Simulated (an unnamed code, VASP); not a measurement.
**One calculation of SiC20, two programs**

File INCAR:

```
PREC = Accurate
ENCUT = 520
EDIFF = 1E-6
ISMEAR = 0
SIGMA = 0.1
LREAL = Auto
LASPH = T
NELM = 80
ALGO = Normal
ISIF = 2
LWAVE = F
LCHARG = T
LDIPOL = T
IDIPOL = 3
DIPOL = 0.5 0.5 0.306
GGA = PE
IVDW = 12
LELF = T
LVHAR = T
LVACPOTAV = T
NBANDS = 58
```

File KPOINTS:

```
Automatic mesh
0
Gamma
  6 4 1
```

POSCAR

```
SiC20
1.0
    4.9300510483      0.0000000000      0.0000000000
   -1.2325127621      7.0736882673      0.0000000000
    0.0000000000      0.0000000000     22.1293523549
C Si
20 1
Direct
    0.3858166895      0.5432667578      0.1807554029
    0.8858166895      0.5432667578      0.1807554029
    0.2722014076      0.0888056305      0.2267404590
    0.7722014076      0.0888056305      0.2267404590
    0.4009962183      0.6039848731      0.2420688497
    0.9009962183      0.6039848731      0.2420688497
    0.0297911243      0.1191644973      0.2573972018
    0.5297911243      0.1191644973      0.2573972018
    0.1585861258      0.6343445031      0.2727255152
    0.6585861258      0.6343445031      0.2727255152
    0.0461074868      0.1844301691      0.3199090572
    0.5461074868      0.1844301691      0.3199090572
    0.1537589873      0.6150359018      0.3368154657
    0.6537589873      0.6150359018      0.3368154657
    0.3084764848      0.2339064522      0.3480645378
    0.8084764848      0.2339064522      0.3480645378
    0.3880568074      0.5522270554      0.3629961795
    0.8880568074      0.5522270554      0.3629961795
    0.3445502047      0.3782016492      0.3944694004
    0.8445502047      0.3782016492      0.3944694004
    0.5945502047      0.3782016492      0.5481114928
```

Input for the unnamed code:

```yaml
crystal:
  lattice:
    - [4.9300510483, 0.0, 0.0]
    - [-1.2325127621, 7.0736882673, 0.0]
    - [0.0, 0.0, 22.1293523549]
  atoms:
    - { symbol: C, position: [0.3858166895, 0.5432667578, 0.1807554029] }
    - { symbol: C, position: [0.8858166895, 0.5432667578, 0.1807554029] }
    - { symbol: C, position: [0.2722014076, 0.0888056305, 0.226740459] }
    - { symbol: C, position: [0.7722014076, 0.0888056305, 0.226740459] }
    - { symbol: C, position: [0.4009962183, 0.6039848731, 0.2420688497] }
    - { symbol: C, position: [0.9009962183, 0.6039848731, 0.2420688497] }
    - { symbol: C, position: [0.0297911243, 0.1191644973, 0.2573972018] }
    - { symbol: C, position: [0.5297911243, 0.1191644973, 0.2573972018] }
    - { symbol: C, position: [0.1585861258, 0.6343445031, 0.2727255152] }
    - { symbol: C, position: [0.6585861258, 0.6343445031, 0.2727255152] }
    - { symbol: C, position: [0.0461074868, 0.1844301691, 0.3199090572] }
    - { symbol: C, position: [0.5461074868, 0.1844301691, 0.3199090572] }
    - { symbol: C, position: [0.1537589873, 0.6150359018, 0.3368154657] }
    - { symbol: C, position: [0.6537589873, 0.6150359018, 0.3368154657] }
    - { symbol: C, position: [0.3084764848, 0.2339064522, 0.3480645378] }
    - { symbol: C, position: [0.8084764848, 0.2339064522, 0.3480645378] }
    - { symbol: C, position: [0.3880568074, 0.5522270554, 0.3629961795] }
    - { symbol: C, position: [0.8880568074, 0.5522270554, 0.3629961795] }
    - { symbol: C, position: [0.3445502047, 0.3782016492, 0.3944694004] }
    - { symbol: C, position: [0.8445502047, 0.3782016492, 0.3944694004] }
    - { symbol: Si, position: [0.5945502047, 0.3782016492, 0.5481114928] }
basis:
  ecutwfc: 420
kpoints:
  mp_grid: { grid: [6, 4, 1] }
hamiltonian:
  xc: pbe
  pseudopotentials: { kind: paw, paw: { folder: soft_1 } }
  dispersion: d3bj
scf:
  occupations: { method: gaussian, width: 0.1 }
output:
  forces: true
  eigenvalues: true
efield:
  axis: 3
  dipole_correction: true
  ramp_width: 0.04
```

Alike in both runs: task single point; functional PBE; dispersion D3(BJ); k mesh 6 × 4 × 1; occupations gaussian, width 0.1 eV; no spin polarisation.

```csv
,VASP,unnamed code
version,VASP 6.6.1,unnamed code
potentials or method,"VASP PAW PBE potentials, release 64 (C, Si)","scalar-relativistic, plane waves, PAW"
plane-wave cutoff (eV),520,420
valence electrons in the cell,84,84
```

|  | VASP | unnamed code | unnamed code less VASP |
| --- | --- | --- | --- |
| gap on the k mesh at the Fermi level (eV) | none | none | - |
| rms of the force components (eV/Å) | 0.721 | 0.730 | +0.0089 |
| work function, face that differs most (eV) | 7.33 | 7.33 | +0.001 |

Atom by atom the forces differ by 0.020 eV/Å (rms over components). A gap of «none» marks a metal or a gap that the smearing closes. The unnamed code's warnings: vacuum below fermi.

Cost of the runs:

|  | unnamed code | VASP |
| --- | --- | --- |
| wall time | 43 s | not given |
| run on | 4 threads | 1 core |
| processor | Intel Xeon Platinum 8488C (Sapphire Rapids) | Intel Xeon 6975P-C (Granite Rapids) |
| launch command | `dft run input.yaml --threads 4 --pin off --max-ram 12288MiB --backend cpu --events-out ev --progress --plain --runs-dir out` | `mpirun -np 1 vasp_std > vasp.out` |

Each time is that of a single run on a host shared with other jobs, which can slow it. A run may also have computed things that aren't shown. The unnamed code was a development build.
